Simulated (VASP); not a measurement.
# Tl4Se3 (a cell with a defect) in VASP: notebook

The runs below take Tl4Se3 (a cell with a defect) through single point, with LDA.

Everything below comes from runs of VASP 6.6.1. Logs are shortened: lines on timing, memory, paths and dates and some standing lists are left out, and cuts for length are marked.

## (1) The cell of the first run

The cell holds a defect, 7 atoms: a = 6.754 Å, b = 6.754 Å, c = 6.754 Å, α = 106.01°, β = 106.01°, γ = 116.64°.

## (2) Single point, LDA

File INCAR:

```
  PREC = Accurate
  ENCUT = 400
  EDIFF = 1E-6
  ISMEAR = 1
  SIGMA = 0.114
  LREAL = F
  LASPH = T
  NELM = 120
  ALGO = Normal
  ISIF = 2
  LWAVE = F
  LCHARG = F
  GGA = CA
  NBANDS = 44
  GGA_COMPAT = F
```

File KPOINTS:

```
regular mesh
0
Gamma
  3 3 3
```

File POSCAR:

```
Tl4Se3
1.0
   -4.0640430000      4.0640430000      3.5471690000
    4.0640430000     -4.0640430000      3.5471690000
    4.0640430000      4.0640430000     -3.5471690000
Tl Se
4 3
Direct
    0.2326493041      0.1831840302     -0.0612820780
    0.7942087917      0.7439058052      0.0602991897
    0.6501877015      0.2867818517      0.4996007670
    0.3173161002      0.6791620501      0.4983053821
    0.6880487825      0.2252863314      0.8646701081
    0.3243764292      0.8606935892      0.1335458311
    0.8137566111      0.7116531146      0.4995316241
```

Potentials or basis: VASP PAW LDA potentials, release 64 (Tl_d, Se).

Started as:

```bash
$ cat potpaw_LDA.64/Tl_d/POTCAR potpaw_LDA.64/Se/POTCAR > POTCAR
$ mpirun -np 1 vasp_std > vasp.out
```

OUTCAR:

```text
PREC = Accurate
   ENCUT = 400
   EDIFF = 1E-6
   ISMEAR = 1
   LREAL = F
   LASPH = T
   NELM = 120
   ISIF = 2
   GGA = CA

 ion  position               nearest neighbor table
   1  0.233  0.183  0.939-   7 3.00   6 3.03   5 3.15   2 3.61   2 3.62   3 3.70   4 3.99
   2  0.794  0.744  0.060-   7 3.01   5 3.03   6 3.16   1 3.61   1 3.62   3 3.69   4 4.01
   3  0.650  0.287  0.500-   7 2.57   5 2.57   6 2.58   4 3.69   2 3.69   1 3.70   4 4.08
   4  0.317  0.679  0.498-   6 3.04   5 3.04   7 3.26   3 3.69   1 3.99   2 4.01   3 4.08
   5  0.688  0.225  0.865-   3 2.57   2 3.03   4 3.04   1 3.15
   6  0.324  0.861  0.134-   3 2.58   1 3.03   4 3.04   2 3.16
   7  0.814  0.712  0.500-   3 2.57   1 3.00   2 3.01   4 3.26

  LATTYP: Found a body centered tetragonal cell.
 ALAT       =     8.1280860000
 C/A-ratio  =     0.8728177827

  Lattice vectors:

 A1 = (  -4.0640430000,   4.0640430000,   3.5471690000)
 A2 = (   4.0640430000,  -4.0640430000,   3.5471690000)
 A3 = (   4.0640430000,   4.0640430000,  -3.5471690000)

Analysis of symmetry for initial positions (statically):
=====================================================================
 Subroutine PRICEL returns:
 Original cell was already a primitive cell.

 Routine SETGRP: Setting up the symmetry group for a
 body centered tetragonal supercell.

 Subroutine GETGRP returns: Found  1 space group operations
 (whereof  1 operations were pure point group operations)
 out of a pool of 16 trial point group operations.

The static configuration has the point symmetry C_1 .

Analysis of symmetry for dynamics (positions and initial velocities):
=====================================================================
 Subroutine PRICEL returns:
 Original cell was already a primitive cell.

 Routine SETGRP: Setting up the symmetry group for a
 body centered tetragonal supercell.

 Subroutine GETGRP returns: Found  1 space group operations
 (whereof  1 operations were pure point group operations)
 out of a pool of 16 trial point group operations.

The dynamic configuration has the point symmetry C_1 .

 Subroutine INISYM returns: Found  1 space group operations
 (whereof  1 operations are pure point group operations),
 and found     1 'primitive' translations

----------------------------------------------------------------------------------------

                                     Primitive cell

  volume of cell :     234.3465

  direct lattice vectors                    reciprocal lattice vectors
    -4.064043000  4.064043000  3.547169000     0.000000000  0.123030194  0.140957479
     4.064043000 -4.064043000  3.547169000     0.123030194  0.000000000  0.140957479
     4.064043000  4.064043000 -3.547169000     0.123030194  0.123030194  0.000000000

  length of vectors
     6.753909899  6.753909899  6.753909899     0.187097407  0.187097407  0.173990969

  position of ions in fractional coordinates (direct lattice)
     0.232649304  0.183184030  0.938717922
     0.794208792  0.743905805  0.060299190
     0.650187702  0.286781852  0.499600767
     0.317316100  0.679162050  0.498305382
     0.688048782  0.225286331  0.864670108
     0.324376429  0.860693589  0.133545831
     0.813756611  0.711653115  0.499531624

  ion indices of the primitive-cell ions
   primitive index   ion index
                 1           1
                 2           2
                 3           3
                 4           4
                 5           5
                 6           6
                 7           7

----------------------------------------------------------------------------------------

 KPOINTS: regular mesh

Automatic generation of k-mesh.
 Grid dimensions read from file:
 generate k-points for:    3    3    3

 Generating k-lattice:

  Cartesian coordinates                     Fractional coordinates (reciprocal lattice)
     0.000000000  0.041010065  0.046985826     0.333333333  0.000000000  0.000000000
     0.041010065  0.000000000  0.046985826     0.000000000  0.333333333  0.000000000
     0.041010065  0.041010065  0.000000000     0.000000000  0.000000000  0.333333333

  Length of vectors
     0.062365802  0.062365802  0.057996990

  Shift w.r.t. Gamma in fractional coordinates (k-lattice)
     0.000000000  0.000000000  0.000000000

 Subroutine IBZKPT returns following result:
 ===========================================

 Found     14 irreducible k-points:

 Following reciprocal coordinates:
            Coordinates               Weight
  0.000000  0.000000  0.000000      1.000000
  0.333333  0.000000  0.000000      2.000000
  0.333333  0.000000 -0.333333      2.000000
  0.000000  0.333333 -0.333333      2.000000
  0.000000  0.333333  0.000000      2.000000
  0.333333  0.333333  0.000000      2.000000
 -0.333333 -0.000000 -0.333333      2.000000
  0.333333  0.333333  0.333333      2.000000
 -0.000000 -0.333333 -0.333333      2.000000
 -0.333333  0.333333  0.000000      2.000000
  0.000000  0.000000  0.333333      2.000000
 -0.333333  0.333333  0.333333      2.000000
  0.333333 -0.333333  0.333333      2.000000
 -0.333333 -0.333333  0.333333      2.000000
   k-points           NKPTS =     14   k-points in BZ     NKDIM =     14   number of bands    NBANDS=     44
   number of dos      NEDOS =    301   number of ions     NIONS =      7
   total plane-waves  NPLWV = 110592
   dimension x,y,z NGX =    48 NGY =   48 NGZ =   48
   dimension x,y,z NGXF=    96 NGYF=   96 NGZF=   96
   ions per type =               4   3
   NGX,Y,Z   is equivalent  to a cutoff of  11.82, 11.82, 11.82 a.u.
   NGXF,Y,Z  is equivalent  to a cutoff of  23.63, 23.63, 23.63 a.u.
 SYSTEM =  unknown system
   PREC   = accura    normal or accurate (medium, high low for compatibility)
   ISTART =      0    job   : 0-new  1-cont  2-samecut
   ICHARG =      2    charge: 1-file 2-atom 10-const
   ISPIN  =      1    spin polarized calculation?
   LNONCOLLINEAR =      F non collinear calculations
   LSORBIT =      F    spin-orbit coupling
   LASPH  =      T    aspherical Exc in radial PAW
   ENCUT  =  400.0 eV  29.40 Ry    5.42 a.u.  11.01 11.01 11.01*2*pi/ulx,y,z
   NELM   =    120;   NELMIN=  2; NELMDL= -5     # of ELM steps
   EDIFF  = 0.1E-05   stopping-criterion for ELM
   LREAL  =      F    real-space projection
   EDIFFG = 0.1E-04   stopping-criterion for IOM
   NSW    =      0    number of steps for IOM
   IBRION =     -1    ionic relax: 0-MD 1-quasi-New 2-CG
   NFREE  =      0    steps in history (QN), initial steepest desc. (CG)
   ISIF   =      2    stress and relaxation
   ISYM   =      2    0-nonsym 1-usesym 2-fastsym
   POTIM  = 0.5000    time-step for ionic-motion
   TEBEG  =    0.0;   TEEND  =   0.0 temperature during run
   PSTRESS=    0.0 pullay stress
   NELECT =      70.0000    total number of electrons
   NUPDOWN=      -1.0000    fix difference up-down
   EMIN   =  10.00;   EMAX   =-10.00  energy-range for DOS
   EFERMI =   0.00;   METHOD = LEGACY
   ISMEAR =     1;   SIGMA  =   0.11  broadening in eV -4-tet -1-fermi 0-gaus
   EFERMI_NEDOS =   21; number of points for ismear=-14 and -15
   IALGO  =     38    algorithm
   IMIX   =      4    mixing-type and parameters
     AMIX     =   0.40;   BMIX     =  1.00
     AMIX_MAG =   1.60;   BMIX_MAG =  1.00
  volume/ion in A,a.u.               =      33.48       225.92
  Fermi-wavevector in a.u.,A,eV,Ry     =   1.094346  2.068014 16.294247  1.197593
  Thomas-Fermi vector in A             =   2.230649
   LORBIT       =      0    0 simple, 1 ext, 2 COOP (PROOUT), +10 PAW based schemes
   GGA     = CA    functional components
   LHFCALC =     F    Hartree Fock is set to
   AEXX    =    0.0000 exact exchange contribution
   IVDW    =     0    specifies the selected vdW correction
   LEPSILON=     F    determine dielectric tensor
   LRPA    =     F    only Hartree local field effects (RPA)
 non-spin polarized calculation
 Methfessel and Paxton  Order N= 1 SIGMA  =   0.11
  energy-cutoff  :      400.00
  volume of cell :      234.35
 maximum number of plane-waves:      4269
 NGX is ok and might be reduce to    48
   NGX = 23   NGY = 23   NGZ = 23

 number of electron      70.0000015 magnetization

 Free energy of the ion-electron system (eV)
  ---------------------------------------------------
  ext. energy  EPLUGINS =         0.00000000
  ---------------------------------------------------
  free energy    TOTEN  =       -25.08979471 eV

  energy without entropy =      -25.09033989  energy(sigma->0) =      -25.08997643

 E-fermi :   2.8057     XC(G=0):  -8.9976

 val. band max:        2.7105383409   @ k =  -0.3333  -0.3333   0.3333
 cond. band min:       3.7059281340   @ k =  -0.3333  -0.0000  -0.3333
 fundamental gap:      0.9953897931
 Fermi energy:         2.8057001931

 k-point     1 :       0.0000    0.0000    0.0000
  band No.  band energies     occupation
      1     -10.2449      2.00000
      2      -9.8706      2.00000
      3      -9.8397      2.00000
      4      -8.6235      2.00000
      5      -8.6167      2.00000
      6      -8.4520      2.00000
[... 36 lines left out ...]
     43       8.0470      0.00000
     44       8.2689      0.00000

 k-point     2 :       0.3333    0.0000    0.0000
  band No.  band energies     occupation
      1     -10.1401      2.00000
      2      -9.8993      2.00000
      3      -9.8142      2.00000
      4      -8.6251      2.00000
      5      -8.6156      2.00000
      6      -8.4307      2.00000
[... 36 lines left out ...]
     43       7.2254      0.00000
     44       7.6749      0.00000

 k-point     3 :       0.3333    0.0000   -0.3333
  band No.  band energies     occupation
      1     -10.1391      2.00000
      2      -9.9015      2.00000
      3      -9.8125      2.00000
      4      -8.6251      2.00000
      5      -8.6157      2.00000
      6      -8.4305      2.00000
[... 36 lines left out ...]
     43       7.2377      0.00000
     44       7.6820      0.00000

 k-point     4 :       0.0000    0.3333   -0.3333
  band No.  band energies     occupation
      1     -10.1107      2.00000
      2      -9.9077      2.00000
      3      -9.8554      2.00000
      4      -8.6239      2.00000
      5      -8.6158      2.00000
      6      -8.4320      2.00000
[... 412 lines left out ...]
     43       7.2314      0.00000
     44       7.7208      0.00000

 k-point    13 :       0.3333   -0.3333    0.3333
  band No.  band energies     occupation
      1     -10.0632      2.00000
      2      -9.9259      2.00000
      3      -9.7905      2.00000
      4      -8.6240      2.00000
      5      -8.6149      2.00000
      6      -8.4083      2.00000
[... 36 lines left out ...]
     43       7.2295      0.00000
     44       7.7184      0.00000

 k-point    14 :      -0.3333   -0.3333    0.3333
  band No.  band energies     occupation
      1     -10.0183      2.00000
      2      -9.9415      2.00000
      3      -9.8171      2.00000
      4      -8.6259      2.00000
      5      -8.6155      2.00000
      6      -8.4107      2.00000
[... 36 lines left out ...]
     43       7.4321      0.00000
     44       7.5538      0.00000

------------------------ aborting loop because EDIFF is reached ----------------------------------------

  FORCE on cell =-STRESS in cart. coord.  units (eV):
  Direction    XX          YY          ZZ          XY          YZ          ZX
  --------------------------------------------------------------------------------------
  -------------------------------------------------------------------------------------
  Total       -1.9322153     -1.9213245     -2.4053906      0.6040999     -0.2235278      0.2213567
  in kB      -13.2101465    -13.1356883    -16.4451457      4.1301033     -1.5282120      1.5133691
  external PRESSURE =     -14.2636602 kB  Pullay stress =       0.0000000 kB

 VOLUME and BASIS-vectors are now :
 -----------------------------------------------------------------------------
  energy-cutoff  :      400.00
  volume of cell :      234.35
      direct lattice vectors                 reciprocal lattice vectors
    -4.064043000  4.064043000  3.547169000     0.000000000  0.123030194  0.140957479
     4.064043000 -4.064043000  3.547169000     0.123030194  0.000000000  0.140957479
     4.064043000  4.064043000 -3.547169000     0.123030194  0.123030194  0.000000000

 POSITION                                       TOTAL-FORCE (eV/Angst)
 -----------------------------------------------------------------------------------
      3.61396      4.01602     -1.85476         0.010489     -0.006874      0.004936
      0.04062      0.44949      5.24206         0.008071     -0.009845      0.004909
      0.55350      3.50730      1.55142        -0.002257      0.001656      0.006814
      3.49569      0.55458      1.76710        -0.004021      0.004863     -0.009028
      1.63337      5.39474      0.17262         0.004746      0.023460     -0.009898
      2.72235     -1.63688      3.72993        -0.022982     -0.005098     -0.011244
      1.61516      2.44507      3.63896         0.005955     -0.008162      0.013511
 -----------------------------------------------------------------------------------
    total drift:                               -0.000007      0.000628      0.000588

  FREE ENERGIE OF THE ION-ELECTRON SYSTEM (eV)
  ---------------------------------------------------
  free  energy   TOTEN  =       -25.0897947090 eV

  energy  without entropy=      -25.0903398851  energy(sigma->0) =      -25.08997643
```

It took 56 s on 1 thread of Intel Xeon 6975P-C (Granite Rapids), shared host; peak memory 0.28 GiB.

Results:

```
Free energy            : -25.0898 eV
Pressure               : -1.4 GPa
Largest force          : 0.026 eV/Å
Band gap on the k mesh : 1.00 eV
```

Forces in eV/Å, atoms in the order of the input:
```
Tl   0.010 -0.007  0.005
Tl   0.008 -0.010  0.005
Tl  -0.002  0.002  0.007
Tl  -0.004  0.005 -0.009
Se   0.005  0.023 -0.010
Se  -0.023 -0.005 -0.011
Se   0.006 -0.008  0.014
```

Caveat: spin-orbit coupling is left out, which moves the levels of the heavy elements.

## (3) Single point, LDA

File INCAR:

```
PREC = Accurate ; ENCUT = 400
EDIFF = 1E-6 ; ISMEAR = 1
SIGMA = 0.114 ; LREAL = False
LASPH = True ; NELM = 120
ALGO = Normal ; ISIF = 2
LWAVE = False ; LCHARG = True
LELF = True ; LVHAR = True
NBANDS = 44 ; GGA_COMPAT = False
```

File KPOINTS:

```
Automatic mesh
0
Gamma
  3 3 3
```

File POSCAR:

```
Tl4Se3
1.0
   -4.0640430000      4.0640430000      3.5471690000
    4.0640430000     -4.0640430000      3.5471690000
    4.0640430000      4.0640430000     -3.5471690000
Tl Se
4 3
Direct
    0.2678458894      0.2071001000     -0.0525450887
    0.7055706088      0.7668663432     -0.0532803172
    0.8507748647      0.3507218387      0.6338936374
    0.1822188943      0.6832212213      0.3594583030
    0.6890637236      0.1890188176      0.8970055189
    0.1763858320      1.3108083763      0.5331218198
    0.8112348945      0.6772000184      0.5345254713
```

Potentials or basis: VASP PAW LDA potentials, release 64 (Tl_d, Se).

Started as:

```bash
$ cat potpaw_LDA.64/Tl_d/POTCAR potpaw_LDA.64/Se/POTCAR > POTCAR
$ mpirun -np 1 vasp_std > vasp.out
```

It took 59 s on 1 thread of Intel Xeon 6975P-C (Granite Rapids), shared host; peak memory 0.28 GiB.

Results (log left out):

```
Free energy            : -25.0897 eV
Pressure               : -1.4 GPa
Largest force          : 0.030 eV/Å
Band gap on the k mesh : 1.00 eV
```

Forces on the atoms (eV/Å):
```
Tl   0.010  0.007 -0.004
Tl   0.012  0.012 -0.004
Tl  -0.001  0.002 -0.014
Tl  -0.008 -0.004  0.015
Se   0.004  0.004 -0.018
Se  -0.023  0.005  0.011
Se   0.005 -0.026  0.014
```

Stress tensor (GPa, compression positive):
```
-1.31 -0.40 -0.16
-0.40 -1.31 -0.15
-0.16 -0.15 -1.64
```

Levels at points of the mesh, in eV from the valence-band top:
```csv
k point,band 32,band 33,band 34,band 35,band 36,band 37,band 38,band 39
"(0.00, 0.00, 0.00)",-1.91,-1.85,-0.78,-0.24,1.39,2.43,2.48,3.50
```

Caveat: spin-orbit coupling is left out, which moves the levels of the heavy elements.
